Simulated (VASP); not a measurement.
# K2MnOsC6N6: single point with PBE

The system is K2MnOsC6N6.

```xyz
16
Lattice="0.0000 5.1330 5.1330 5.1330 0.0000 5.1330 5.1330 5.1330 0.0000" Properties=species:S:1:pos:R:3 pbc="T T T"
K     2.5665    2.5665    2.5665
K     7.6995    7.6995    7.6995
Mn    5.1330    5.1330    5.1330
Os    0.0000    0.0000    0.0000
C     2.0226    5.1330    5.1330
C     5.1330    2.0226    5.1330
C     5.1330    5.1330    2.0226
C     8.2434    5.1330    5.1330
C     5.1330    8.2434    5.1330
C     5.1330    5.1330    8.2434
N     3.2020    5.1330    5.1330
N     5.1330    3.2020    5.1330
N     5.1330    5.1330    3.2020
N     7.0641    5.1330    5.1330
N     5.1330    7.0641    5.1330
N     5.1330    5.1330    7.0641
```

| Quantity | Value |
| --- | --- |
| Program | VASP 6.6.1 |
| Task | single point |
| Functional | PBE |
| Potentials or basis | VASP PAW PBE potentials, release 64 (K_sv, Mn_pv, Os, C, N) |
| Cutoff | 600 eV |
| k mesh | 4 × 4 × 4 |
| Occupations | gaussian, width 0.1 eV |
| Spin | collinear spin, ferromagnetic start |
| Starting moments | [0.0, 0.0, 4.0, 1.0, 0.0, 0.0, 0.0, 0.0, 0.0, 0.0, 0.0, 0.0, 0.0, 0.0, 0.0, 0.0] μB |
| Dipole correction | no |
| Further INCAR settings | ALGO = Normal; EDIFF = 1e-06; NBANDS = 64 |

| Quantity | Value |
| --- | --- |
| Pressure | 0.6 GPa |
| Largest force | 0.264 eV/Å |
| Band gap on the k mesh | zero (filled and empty bands overlap) |
| Net moment | 1.00 μB per cell |
| Site moments | K +0.00; Mn +0.91; Os +0.11; C -0.00; N -0.01 μB |
| Valence electrons inside the program's atomic spheres | K 7.53; Mn 11.94; Os 7.96; C 2.60; N 3.89 |

Forces on the atoms (eV/Å):
```
K    0.000  0.000  0.000
K    0.000  0.000  0.000
Mn   0.000  0.000  0.000
Os   0.000  0.000  0.000
C   -0.218  0.000  0.000
C    0.000 -0.218  0.000
C    0.000  0.000 -0.218
C    0.218  0.000  0.000
C    0.000  0.218  0.000
C    0.000  0.000  0.218
N    0.264  0.000  0.000
N    0.000  0.264  0.000
N    0.000  0.000  0.264
N   -0.264  0.000  0.000
N    0.000 -0.264  0.000
N    0.000  0.000 -0.264
```

Levels at points of the mesh, in eV from the Fermi level:
Spin up:
| k point | band 44 | band 45 | band 46 | band 47 | band 48 | band 49 | band 50 | band 51 |
| --- | --- | --- | --- | --- | --- | --- | --- | --- |
| (0.00, 0.00, 0.00) | -3.11 | -0.43 | -0.43 | -0.43 | 1.99 | 2.13 | 2.13 | 2.68 |
| (0.50, 0.00, 0.00) | -2.11 | -1.08 | -1.06 | -1.06 | 2.33 | 2.33 | 2.90 | 3.24 |
| (0.50, 0.50, 0.00) | -1.78 | -0.85 | -0.85 | -0.46 | 2.13 | 2.27 | 2.57 | 2.99 |
Spin down:
```csv
k point,band 44,band 45,band 46,band 47,band 48,band 49
"(0.00, 0.00, 0.00)",-2.93,0.32,0.32,0.32,1.99,2.53
"(0.50, 0.00, 0.00)",-2.06,-0.33,-0.28,-0.28,2.74,2.74
"(0.50, 0.50, 0.00)",-1.73,-0.01,-0.01,0.30,2.53,2.57
```

It took 13 min on 1 thread of Intel(R) Xeon(R) Platinum 8259CL CPU @ 2.50GHz (Skylake/Cascade Lake) (shared host), peak memory 0.82 GiB.

Caveat: spin-orbit coupling is left out, which moves the levels of the heavy elements; a cell with one magnetic atom can't hold antiferromagnetic order, which such compounds often take. With open d or f shells a metallic result of PBE can be an artefact of self-interaction; +U or a hybrid may open a gap.
